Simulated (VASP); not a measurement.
Input of a VASP 6.6.1 run:

Contents of INCAR:

```
ALGO     = Normal         # electronic algorithm
DIPOL    = 0.5 0.5 0.315
EDIFF    = 1E-6           # SCF threshold, eV
ENCUT    = 520            # plane-wave cutoff, eV
GGA      = PE             # functional
IDIPOL   = 3            
ISIF     = 2              # what is computed and relaxed
ISMEAR   = 0              # smearing method
IVDW     = 12             # dispersion correction
LASPH    = T              # aspherical terms in the spheres
LCHARG   = F              # write CHGCAR
LDIPOL   = T            
LREAL    = F              # projectors in reciprocal space
LWAVE    = F              # write WAVECAR
NBANDS   = 42             # bands
NELM     = 100            # most SCF steps
PREC     = Accurate       # precision mode
SIGMA    = 0.05           # smearing width, eV
```

The input KPOINTS:

```
k-points
0
Gamma
  6 8 1
```

File POSCAR:

```
B3N4
1.0
    5.0107822389      0.0000000000      0.0000000000
   -1.2526955597      3.3759068817      0.0000000000
    0.0000000000      0.0000000000     23.4409409452
N B
8 6
Direct
    0.0225224603      0.0900898411      0.1706416141
    0.5225224603      0.0900898411      0.1706416141
    0.3069455752      0.2277823008      0.2610541488
    0.8069455752      0.2277823008      0.2610541488
    0.0866484587      0.3466275527      0.3533460338
    0.5866484587      0.3466275527      0.3533460338
    0.5937108248      1.1248772852      0.5264695207
    0.5937108248      1.1248772852      0.5733959646
    0.2842051402      0.1368205610      0.2007528062
    0.7842051402      0.1368205610      0.2007528062
    0.0673540684      0.2694189847      0.2895469474
    0.5673540684      0.2694189847      0.2895469474
    0.3437108248      0.3748772852      0.3814241487
    0.8437108248      0.3748772852      0.3814241487
```

Potentials or basis: VASP PAW PBE potentials, release 64 (N, B).

Run with:

```sh
$ cat potpaw_PBE.64/N/POTCAR potpaw_PBE.64/B/POTCAR > POTCAR
$ mpirun -np 1 vasp_std > vasp.out
```

(1) What does it give for the band gap on the k mesh?

(2) What does it give for the largest force?

(3) Estimate the dispersion energy per atom.

Answers

(1) zero (bands 29 and 30 overlap by 0.42 eV).

(2) 4.013 eV/Å.

(3) -0.102 eV.

Caveat: the standard files for N, O and F lose accuracy on very short bonds.

The PBE+D3(BJ) single point behind this (14 atoms in its input) took 38 min on one MPI rank of Intel Xeon 8259CL. The host was shared with other jobs.
